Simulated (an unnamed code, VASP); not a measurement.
MoS2: VASP beside the unnamed code

```
CELL_PARAMETERS angstrom
3.14516 0.00000 0.00000
-1.57258 2.72378 0.00000
0.00000 0.00000 6.10457
ATOMIC_POSITIONS crystal
Mo 0.00000 0.00000 0.50000
S 0.33333 0.66667 0.24055
S 0.66667 0.33333 0.75945
```

Alike in both runs: functional PBEsol; k mesh 12 × 12 × 6; no spin polarisation.

The unnamed code relaxed the structure, and its values are those at the end. VASP's run is a single point on that final structure, the one shown.

|  | VASP | unnamed code |
| --- | --- | --- |
| version | VASP 6.6.1 | unnamed code |
| potentials or method | VASP PAW PBE potentials, release 64 (Mo_sv, S), cutoff 520 eV | plane waves, PAW |
| occupations | fermi-dirac, width 0.1 eV | fermi-dirac |
| valence electrons in the cell | 26 | 26 |

|  | VASP | unnamed code | unnamed code less VASP |
| --- | --- | --- | --- |
| pressure (GPa) | 0.0 | 0.0 | -0.01 |

VASP's potentials were made for PBE, not for PBEsol.
